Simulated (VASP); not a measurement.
# Ga16HN16 (a cell with a defect) in VASP: relaxation of the atoms with PBE

Aim: the relaxation of the atoms of Ga16HN16 (a cell with a defect) with PBE.

Everything below comes from runs of VASP 6.6.1. Logs are shortened: lines on timing, memory, paths and dates and some standing lists are left out, and cuts for length are marked.

## 1. The cell of the first run

The cell holds a defect, 33 atoms: a = 7.878 Å, b = 7.878 Å, c = 7.878 Å, α = 109.47°, β = 109.47°, γ = 109.47°.

## 2. Relaxation of the atoms, PBE (with an interstitial atom)

Contents of INCAR:

```
ALGO = Normal
EDIFF = 1E-7
EDIFFG = -0.025
ENCUT = 520
GGA = PE
GGA_COMPAT = F
IBRION = 2
ISIF = 2
ISMEAR = 0
KPAR = 2
LASPH = T
LCHARG = F
LREAL = Auto
LWAVE = F
NCORE = 2
NELECT = 290.0
NELM = 120
NELMIN = 4
NSW = 65
PREC = Accurate
SIGMA = 0.01
```

Contents of KPOINTS:

```
Automatic mesh
0
Gamma
  2 2 2
  0.5 0.5 0.5
```

Contents of POSCAR:

```
Ga16HN16
1.0
   -4.5484769755      4.5484769755      4.5484769755
    4.5484769755     -4.5484769755      4.5484769755
    4.5484769755      4.5484769755     -4.5484769755
Ga N H
16 16 1
Direct
    0.5005805476     -0.0010865011      0.5005805476
    0.4994878278      0.2500000000      0.2500000000
    0.5005805476      0.5005805476     -0.0010865011
    0.7516670488      0.7516670488      0.5010865011
    0.5010865011      0.7516670488      0.7516670488
    0.7483329512     -0.0005805476      0.2500000000
    0.7483329512      0.2500000000     -0.0005805476
   -0.0010865011      0.5005805476      0.5005805476
    0.7516670488      0.5010865011      0.7516670488
   -0.0005805476      0.7483329512      0.2500000000
    0.0005121722      0.0005121722      0.0005121722
    0.2500000000      0.2500000000      0.4994878278
   -0.0005805476      0.2500000000      0.7483329512
    0.2500000000      0.4994878278      0.2500000000
    0.2500000000      0.7483329512     -0.0005805476
    0.2500000000     -0.0005805476      0.7483329512
    0.7500000000      0.0000000000      0.5000000000
    0.7499021603      0.2500000000      0.2500000000
    0.7500000000      0.5000000000      0.0000000000
    0.0000000000      0.7500000000      0.5000000000
    0.7500978397      0.7500978397      0.7500978397
   -0.0039789671     -0.0039789671      0.2500000000
   -0.0039789671      0.2500000000     -0.0039789671
    0.2500000000      0.5039789671      0.5039789671
    0.0000000000      0.5000000000      0.7500000000
    0.2500000000      0.7499021603      0.2500000000
    0.2500000000     -0.0039789671     -0.0039789671
    0.5039789671      0.2500000000      0.5039789671
    0.2500000000      0.2500000000      0.7499021603
    0.5039789671      0.5039789671      0.2500000000
    0.5000000000      0.7500000000      0.0000000000
    0.5000000000      0.0000000000      0.7500000000
    0.2500000000      0.2500000000      0.2500000000
```

Potentials or basis: VASP PAW PBE potentials, release 64 (Ga_d, N, H).

Command:

```sh
$ cat potpaw_PBE.64/Ga_d/POTCAR potpaw_PBE.64/N/POTCAR potpaw_PBE.64/H/POTCAR > POTCAR
$ mpirun -np 4 vasp_std > vasp.out
```

OUTCAR:

```text
EDIFF = 1E-7
   EDIFFG = -0.025
   ENCUT = 520
   GGA = PE
   IBRION = 2
   ISIF = 2
   ISMEAR = 0
   LASPH = T
   LREAL = Auto
   NELECT = 290.0
   NELM = 120
   NELMIN = 4
   NSW = 65
   PREC = Accurate

 ion  position               nearest neighbor table
   1  0.501  0.999  0.501-  28 1.96  17 1.96  32 1.96  26 1.97
   2  0.499  0.250  0.250-  18 1.97  27 1.99  28 1.99  30 1.99
   3  0.501  0.501  0.999-  30 1.96  19 1.96  31 1.96  29 1.97
   4  0.752  0.752  0.501-  30 1.96  20 1.96  17 1.96  21 1.97
   5  0.501  0.752  0.752-  24 1.96  31 1.96  32 1.96  21 1.97
   6  0.748  0.999  0.250-  22 1.96  17 1.96  31 1.96  18 1.97
[... 24 lines left out ...]
  31  0.500  0.750  0.000-   5 1.96   6 1.96  15 1.96   3 1.96
  32  0.500  0.000  0.750-   5 1.96   7 1.96  16 1.96   1 1.96
  33  0.250  0.250  0.250-

  LATTYP: Found a body centered cubic cell.
 ALAT       =     9.0969539510

  Lattice vectors:

 A1 = (  -4.5484769755,   4.5484769755,   4.5484769755)
 A2 = (   4.5484769755,  -4.5484769755,   4.5484769755)
 A3 = (   4.5484769755,   4.5484769755,  -4.5484769755)

Analysis of symmetry for initial positions (statically):
=====================================================================
 Subroutine PRICEL returns:
 Original cell was already a primitive cell.

 Routine SETGRP: Setting up the symmetry group for a
 body centered cubic supercell.

 Subroutine GETGRP returns: Found 24 space group operations
 (whereof  6 operations were pure point group operations)
 out of a pool of 48 trial point group operations.

The static configuration has the point symmetry C_3v.
 The point group associated with its full space group is T_d .

Analysis of symmetry for dynamics (positions and initial velocities):
=====================================================================
 Subroutine PRICEL returns:
 Original cell was already a primitive cell.

 Routine SETGRP: Setting up the symmetry group for a
 body centered cubic supercell.

 Subroutine GETGRP returns: Found 24 space group operations
 (whereof  6 operations were pure point group operations)
 out of a pool of 48 trial point group operations.

The dynamic configuration has the point symmetry C_3v.
 The point group associated with its full space group is T_d .

[... 148 lines left out ...]
   NELECT =     290.0000    total number of electrons
   NUPDOWN=      -1.0000    fix difference up-down
   EMIN   =  10.00;   EMAX   =-10.00  energy-range for DOS
   EFERMI =   0.00;   METHOD = LEGACY
   ISMEAR =     0;   SIGMA  =   0.01  broadening in eV -4-tet -1-fermi 0-gaus
   EFERMI_NEDOS =   21; number of points for ismear=-14 and -15
   IALGO  =     38    algorithm
   IMIX   =      4    mixing-type and parameters
     AMIX     =   0.40;   BMIX     =  1.00
     AMIX_MAG =   1.60;   BMIX_MAG =  1.00
  volume/ion in A,a.u.               =      11.41        76.97
  Fermi-wavevector in a.u.,A,eV,Ry     =   1.500795  2.836092 30.645585  2.252387
  Thomas-Fermi vector in A             =   2.612249
   LORBIT       =      0    0 simple, 1 ext, 2 COOP (PROOUT), +10 PAW based schemes
   GGA     = PE    functional components
   LHFCALC =     F    Hartree Fock is set to
   AEXX    =    0.0000 exact exchange contribution
   IVDW    =     0    specifies the selected vdW correction
   LEPSILON=     F    determine dielectric tensor
   LRPA    =     F    only Hartree local field effects (RPA)
 conjugate gradient relaxation of ions
 non-spin polarized calculation
 Gauss-broadening in eV      SIGMA  =   0.01
  energy-cutoff  :      520.00
  volume of cell :      376.41
 maximum number of plane-waves:     10168
 NGX is ok and might be reduce to    60

--------------------------------------- Ionic step        1  -------------------------------------------

 number of electron     290.0000229 magnetization

 Free energy of the ion-electron system (eV)
  ---------------------------------------------------
  ext. energy  EPLUGINS =         0.00000000
  ---------------------------------------------------
  free energy    TOTEN  =      -188.66997861 eV

  energy without entropy =     -188.66997861  energy(sigma->0) =     -188.66997861

------------------------ aborting loop because EDIFF is reached ----------------------------------------

  FORCE on cell =-STRESS in cart. coord.  units (eV):
  Direction    XX          YY          ZZ          XY          YZ          ZX
  --------------------------------------------------------------------------------------
  -------------------------------------------------------------------------------------
  Total       14.9976515     14.9976515     14.9976515      0.0000000      0.0000000      0.0000000
  in kB       63.8374965     63.8374965     63.8374965      0.0000000      0.0000000      0.0000000
  external PRESSURE =      63.8374965 kB  Pullay stress =       0.0000000 kB
[... 456 lines left out ...]
--------------------------------------- Ionic step        8  -------------------------------------------

 number of electron     290.0000054 magnetization

 Free energy of the ion-electron system (eV)
  ---------------------------------------------------
  ext. energy  EPLUGINS =         0.00000000
  ---------------------------------------------------
  free energy    TOTEN  =      -189.11156129 eV

  energy without entropy =     -189.11156129  energy(sigma->0) =     -189.11156129

 E-fermi :   5.8000     XC(G=0): -11.5957

 val. band max:        5.7501358244   @ k =  -0.2500   0.2500   0.2500
 cond. band min:       8.2255228554   @ k =  -0.2500   0.2500   0.2500
 fundamental gap:      2.4753870310
 Fermi energy:         5.8000152682

 k-point     1 :       0.2500    0.2500    0.2500
  band No.  band energies     occupation
      1     -10.2431      2.00000
      2     -10.2431      2.00000
      3     -10.2431      2.00000
      4     -10.1434      2.00000
      5      -9.8920      2.00000
      6      -9.8920      2.00000
[... 149 lines left out ...]
    156      10.3923      0.00000
    157      10.3923      0.00000

 k-point     2 :      -0.2500    0.2500    0.2500
  band No.  band energies     occupation
      1     -10.5162      2.00000
      2     -10.0850      2.00000
      3     -10.0119      2.00000
      4     -10.0119      2.00000
      5     -10.0046      2.00000
      6      -9.9288      2.00000
[... 149 lines left out ...]
    156      10.2920      0.00000
    157      10.8028      0.00000
 [bands above 157 left out]

------------------------ aborting loop because EDIFF is reached ----------------------------------------

  FORCE on cell =-STRESS in cart. coord.  units (eV):
  Direction    XX          YY          ZZ          XY          YZ          ZX
  --------------------------------------------------------------------------------------
  -------------------------------------------------------------------------------------
  Total       14.9838509     14.9838509     14.9838509      0.0000000      0.0000000      0.0000000
  in kB       63.7787540     63.7787540     63.7787540      0.0000000      0.0000000      0.0000000
  external PRESSURE =      63.7787540 kB  Pullay stress =       0.0000000 kB
[... 48 lines left out ...]
  FREE ENERGIE OF THE ION-ELECTRON SYSTEM (eV)
  ---------------------------------------------------
  free  energy   TOTEN  =      -189.1115612895 eV

  energy  without entropy=     -189.1115612895  energy(sigma->0) =     -189.11156129

 reached required accuracy - stopping structural energy minimisation
```

OSZICAR:

```text
N       E                     dE             d eps       ncg     rms          rms(c)
DAV:   1     0.492960196618E+04    0.49296E+04   -0.10668E+05   728   0.309E+03
DAV:   2     0.111149810375E+04   -0.38181E+04   -0.35951E+04   696   0.887E+02
DAV:   3    -0.433290519600E+02   -0.11548E+04   -0.10800E+04   832   0.308E+02
[... 100 lines left out ...]
DAV:   6    -0.189111560626E+03    0.47873E-06   -0.23254E-05   896   0.875E-02    0.272E-03
DAV:   7    -0.189111561224E+03   -0.59835E-06   -0.65612E-06   920   0.117E-02    0.209E-03
DAV:   8    -0.189111561388E+03   -0.16386E-06   -0.13243E-06   816   0.934E-03    0.173E-03
DAV:   9    -0.189111561309E+03    0.79141E-07   -0.11775E-06   864   0.336E-02    0.491E-04
DAV:  10    -0.189111561290E+03    0.19390E-07   -0.18282E-07   488   0.958E-03
   8 F= -.18911156E+03 E0= -.18911156E+03  d E =-.296909E-03
```

CONTCAR:

```text
Ga16HN16
   1.00000000000000
    -4.5484769754999999    4.5484769754999999    4.5484769754999999
     4.5484769754999999   -4.5484769754999999    4.5484769754999999
     4.5484769754999999    4.5484769754999999   -4.5484769754999999
  Ga              N               H
    16    16     1
Direct
     0.5008848770125008    0.9977797306811984    0.5008848770125008
     0.4884730593266483    0.2500000000000000    0.2500000000000000
     0.5008848770125008    0.5008848770125008    0.9977797306811984
     0.7531051464313042    0.7531051464313042    0.5022202693188016
     0.5022202693188016    0.7531051464313042    0.7531051464313042
     0.7468948535686958    0.9991151229874992    0.2500000000000000
[... 25 lines left out ...]
     0.5000000000000000    0.0000000000000000    0.7500000000000000
     0.2500000000000000    0.2500000000000000    0.2500000000000000

  0.00000000E+00  0.00000000E+00  0.00000000E+00
  0.00000000E+00  0.00000000E+00  0.00000000E+00
  0.00000000E+00  0.00000000E+00  0.00000000E+00
  0.00000000E+00  0.00000000E+00  0.00000000E+00
  0.00000000E+00  0.00000000E+00  0.00000000E+00
  0.00000000E+00  0.00000000E+00  0.00000000E+00
[... 25 lines left out ...]
  0.00000000E+00  0.00000000E+00  0.00000000E+00
  0.00000000E+00  0.00000000E+00  0.00000000E+00
```

It took 20 min on 4 MPI ranks of AMD EPYC 7R43 (Zen 3), shared host; peak memory 0.35 GiB.

What came out:

```
Free energy                  : -189.1116 eV
Energy gained by relaxing    : 13.4 meV/atom
Ionic steps                  : 8
Largest force after relaxing : 0.011 eV/Å
```

Forces on the atoms (eV/Å):
```
Ga  -0.002 -0.011 -0.002
Ga   0.004 -0.004 -0.004
Ga  -0.002 -0.002 -0.011
Ga   0.002  0.002 -0.011
Ga  -0.011  0.002  0.002
Ga   0.002 -0.002  0.011
Ga   0.002  0.011 -0.002
Ga  -0.011 -0.002 -0.002
Ga   0.002 -0.011  0.002
Ga  -0.002  0.002  0.011
Ga   0.004  0.004  0.004
Ga  -0.004 -0.004  0.004
Ga  -0.002  0.011  0.002
Ga  -0.004  0.004 -0.004
Ga   0.011  0.002 -0.002
Ga   0.011 -0.002  0.002
N    0.000  0.000  0.000
N   -0.002  0.002  0.002
N    0.000  0.000  0.000
N    0.000  0.000  0.000
N   -0.002 -0.002 -0.002
N    0.000  0.000 -0.002
N    0.000 -0.002  0.000
N    0.002  0.000  0.000
N    0.000  0.000  0.000
N    0.002 -0.002  0.002
N   -0.002  0.000  0.000
N    0.000  0.002  0.000
N    0.002  0.002 -0.002
N    0.000  0.000  0.002
N    0.000  0.000  0.000
N    0.000  0.000  0.000
H    0.000  0.000  0.000
```

Step by step:
```
step  energy change (eV)  largest force (eV/Å)  pressure (GPa)
   1              0.0000                1.6293            6.38
   2             -0.3517                0.5300            6.60
   3             -0.3752                0.3439            6.48
   4             -0.4274                0.1859            6.44
   5             -0.4338                0.2073            6.42
   6             -0.4411                0.0547            6.38
   7             -0.4413                0.0278            6.37
   8             -0.4416                0.0108            6.38
```

Final structure:
```
Ga N H
1.0
    -4.54848    4.54848    4.54848
     4.54848   -4.54848    4.54848
     4.54848    4.54848   -4.54848
Ga N H
16 16 1
Cartesian
  4.5384 0.0181 4.5384
  0.0524 2.2218 2.2218
  4.5384 4.5384 0.0181
  2.2843 2.2843 4.5666
  4.5666 2.2843 2.2843
  2.2843 -0.0101 6.8046
  2.2843 6.8046 -0.0101
  0.0181 4.5384 4.5384
  2.2843 4.5666 2.2843
  -0.0101 2.2843 6.8046
  0.0524 0.0524 0.0524
  2.2218 2.2218 0.0524
  -0.0101 6.8046 2.2843
  2.2218 0.0524 2.2218
  6.8046 2.2843 -0.0101
  6.8046 -0.0101 2.2843
  -1.1371 5.6856 1.1371
  -1.1229 3.3971 3.3971
  -1.1371 1.1371 5.6856
  5.6856 -1.1371 1.1371
  3.4256 3.4256 3.4256
  1.1371 1.1371 7.8719
  1.1371 7.8719 1.1371
  3.4993 1.1371 1.1371
  5.6856 1.1371 -1.1371
  3.3971 -1.1229 3.3971
  7.8719 1.1371 1.1371
  1.1371 3.4993 1.1371
  3.3971 3.3971 -1.1229
  1.1371 1.1371 3.4993
  1.1371 -1.1371 5.6856
  1.1371 5.6856 -1.1371
  1.1371 1.1371 1.1371
```

Levels at points of the mesh, in eV from the Fermi level:
| k point | band 143 | band 144 | band 145 | band 146 | band 147 | band 148 |
| --- | --- | --- | --- | --- | --- | --- |
| (0.25, 0.25, 0.25) | -1.21 | -1.21 | -0.16 | 3.09 | 3.09 | 3.09 |

Caveat: the cell carries a net charge on a neutralising background, which shifts energy and pressure; the cell differs from its parent crystal (with an interstitial atom); the cell is charged against a uniform background, so pressure and absolute levels hang on convention.
